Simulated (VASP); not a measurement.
A run of VASP 6.6.1 is set up as follows.

Contents of INCAR:

```
ALGO = Normal
EDIFF = 1E-6
ENCUT = 500
GGA = PE
GGA_COMPAT = F
ISIF = 2
ISMEAR = 0
IVDW = 12
LASPH = T
LCHARG = T
LELF = T
LREAL = F
LVHAR = T
LWAVE = F
NBANDS = 54
NELM = 120
PREC = Accurate
SIGMA = 0.1
```

File KPOINTS:

```
k-points
0
Gamma
  2 2 2
```

The input POSCAR:

```
As3P
1.0
    1.8192089086      5.3431484046      4.2846527136
    1.8151234193      5.3506686801     -4.2921215260
   -5.4432851117      5.3441504992     -0.0065580669
As P
12 4
Direct
    0.1090866706      0.0640752552      0.0553239863
    0.6247880502      0.5545322173      0.0490817450
    0.8643850483      0.7928290209      0.5667788188
    0.3600382563      0.3167636788      0.5574612380
    0.5790138730     -0.0000034928      0.1945087278
    0.0557617369      0.5148226354      0.1879140340
    0.3271522315      0.7582953618      0.6799511570
    0.1231831479      0.1999342142      0.4545464447
    0.3887089277      0.4401335242      0.9431085336
    0.6813505199      0.2360494926      0.3096692449
    0.1784096386      0.7340429841      0.3010172699
    0.4296037007      0.9891623304      0.8034293625
    0.8218659040      0.2585032005      0.7093721787
    0.6473134706      0.6990150209      0.4462451856
    0.8891321833      0.9678169309      0.9400748897
    0.9202066407      0.4740276255      0.8015171836
```

Potentials or basis: VASP PAW PBE potentials, release 64 (As, P).

Command:

```console
$ cat potpaw_PBE.64/As/POTCAR potpaw_PBE.64/P/POTCAR > POTCAR
$ mpirun -np 1 vasp_std > vasp.out
```

(1) Estimate the dispersion energy per atom.

(2) What does it give for the largest force?

Answers

(1) -0.409 eV.

(2) 0.128 eV/Å.

Caveat: the k points lie up to 0.48 Å⁻¹ apart.

The PBE+D3(BJ) single point behind this (16 atoms in its input) took 3.5 min on one MPI rank of Intel Xeon 8481C. The host was shared with other jobs.
